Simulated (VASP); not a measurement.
Wanted: the native input for a VASP 6.6.1 run.

| Quantity | Value |
| --- | --- |
| Task | single point |
| Functional | RPBE |
| Potentials or basis | VASP PAW PBE potentials, release 64 (La) |
| Cutoff | 520 eV |
| k mesh | 13 × 13 × 4 |
| Occupations | fermi-dirac, width 0.1 eV |
| Spin | no spin polarisation |
| Dipole correction | no |
| Further INCAR settings | ALGO = Normal; EDIFF = 1e-06; NBANDS = 30 |

The structure of La lies in POSCAR:

```
La
1.0
    3.7847871811      0.0000000000      0.0000000000
   -1.8923935905      3.2777218468      0.0000000000
    0.0000000000      0.0000000000     12.1597114532
La
4
Direct
    1.0000000000      1.0000000000      1.0000000000
    0.0000000000      0.0000000000      0.5000000000
    0.3333333333      0.6666666667      0.7500000000
    0.6666666667      0.3333333333      0.2500000000
```

These files were run (other wordings do the same):

INCAR

```
ALGO     = Normal         # electronic algorithm
EDIFF    = 1E-6           # SCF threshold, eV
ENCUT    = 520            # plane-wave cutoff, eV
GGA      = RP             # functional
ISIF     = 2              # what is computed and relaxed
ISMEAR   = -1             # smearing method
LASPH    = True           # aspherical terms in the spheres
LCHARG   = True           # write CHGCAR
LELF     = True           # ELF
LREAL    = False          # projectors in reciprocal space
LVHAR    = True         
LWAVE    = False          # write WAVECAR
NBANDS   = 30             # bands
NELM     = 60             # most SCF steps
PREC     = Accurate       # precision mode
SIGMA    = 0.1            # smearing width, eV
```

KPOINTS

```
k-points
0
Gamma
  13 13 4
```

Potentials or basis: VASP PAW PBE potentials, release 64 (La).

Run with:

```sh
$ cat potpaw_PBE.64/La/POTCAR > POTCAR
$ mpirun -np 1 vasp_std > vasp.out
```

It gave:

* Pressure: 1.0 GPa
* Band gap on the k mesh: zero (bands 22 and 23 overlap by 1.06 eV)

Caveat: the PAW data sets were made with another functional, which shifts forces and pressure a little; spin-orbit coupling is left out, which moves the levels of the heavy elements.

Wall time 4.3 min on 1 thread of Intel(R) Xeon(R) 6975P-C (Granite Rapids), on a shared host, peak memory 0.4 GiB.
